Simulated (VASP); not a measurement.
# Ir: single point with LDA

Ir:

```
Ir
1.0
    -1.52549    1.52549    1.52549
     1.52549   -1.52549    1.52549
     1.52549    1.52549   -1.52549
Ir
1
Direct
  0.00000 0.00000 0.00000
```

This isn't the form of Ir at room conditions, which is fcc.

```yaml
Program: VASP 6.6.1
Task: single point
Functional: LDA
Potentials_or_basis: VASP PAW LDA potentials, release 64 (Ir)
Cutoff: 500 eV
k_mesh: 8 × 8 × 8
Occupations: gaussian, width 0.1 eV
Spin: no spin polarisation
```

```yaml
Pressure: 5.7 GPa
Band_gap_on_the_k_mesh: zero (an odd number of electrons rules out a gap without spin polarisation)
```

Levels at points of the mesh, in eV from the Fermi level:
```csv
k point,band 1,band 2,band 3,band 4,band 5,band 6,band 7,band 8
"(0.00, 0.00, 0.00)",-10.81,-3.75,-3.75,-3.75,-0.55,-0.55,16.95,16.95
"(0.50, 0.00, 0.00)",-7.73,-5.64,-0.73,-0.07,-0.02,2.35,8.26,13.09
"(0.50, 0.50, 0.50)",-7.28,-7.28,1.61,1.61,1.61,8.03,8.03,8.03
```

Run time: 3.5 s on 1 thread of Intel(R) Xeon(R) Processor (Emerald Rapids), with other jobs on the host, peak memory 0.12 GiB.

Caveat: the k points lie up to 0.36 Å⁻¹ apart, too coarse for converged energies and pressures of a metal; spin-orbit coupling is left out, which moves the levels of the heavy elements.
